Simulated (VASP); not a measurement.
Set up this calculation in VASP 6.6.1, as the native input.

| Item | Value |
| --- | --- |
| Task | single point |
| Functional | PBEsol |
| Potentials or basis | VASP PAW PBE potentials, release 64 (Ti_sv) |
| Cutoff | 500 eV |
| k mesh | 20 × 20 × 20 |
| Occupations | gaussian, width 0.15 eV |
| Spin | no spin polarisation |
| Dipole correction | no |
| Further INCAR settings | ALGO = Normal; EDIFF = 1e-06; NBANDS = 12 |

The structure of Ti lies in POSCAR:

```
Ti
1.0
   -1.7230500000      1.7230500000      1.7230500000
    1.7230500000     -1.7230500000      1.7230500000
    1.7230500000      1.7230500000     -1.7230500000
Ti
1
Direct
    0.0000000000      0.0000000000      0.0000000000
```

This isn't the form of Ti at room conditions, which is hcp.

This cell differs from its parent crystal: strain +0.050 along x and y, +0.050 along z.

The input as run:

INCAR

```
SYSTEM = Ti
PREC     = Accurate       ! precision mode
ENCUT    = 500            ! plane-wave cutoff, eV
EDIFF    = 1E-6           ! SCF threshold, eV
ISMEAR   = 0              ! smearing method
SIGMA    = 0.15           ! smearing width, eV
LREAL    = .FALSE.        ! projectors in reciprocal space
LASPH    = .TRUE.         ! aspherical terms in the spheres
NELM     = 120            ! most SCF steps
ALGO     = Normal         ! electronic algorithm
ISIF     = 2              ! what is computed and relaxed
LWAVE    = .FALSE.        ! write WAVECAR
LCHARG   = .TRUE.         ! write CHGCAR
GGA      = PS             ! functional
LELF     = .TRUE.         ! ELF
LVHAR    = .TRUE.       
NBANDS   = 12             ! bands
GGA_COMPAT= .FALSE.
```

KPOINTS

```
regular mesh
0
G
  20 20 20
  0 0 0
```

Potentials or basis: VASP PAW PBE potentials, release 64 (Ti_sv).

The run is started by

```console
$ cat potpaw_PBE.64/Ti_sv/POTCAR > POTCAR
$ mpirun -np 1 vasp_std > vasp.out
```

Results of the run:

* Pressure: -16.6 GPa
* Band gap on the k mesh: zero (bands 6 and 7 overlap by 1.37 eV)

Caveat: the cell differs from its parent crystal (strain +0.050 along x and y, +0.050 along z); the cell stands under tension; the PAW data sets were made with another functional, which shifts forces and pressure a little.

It took 47 s on 1 thread of Intel Xeon 8481C, with other jobs on the host, peak memory 0.18 GiB.
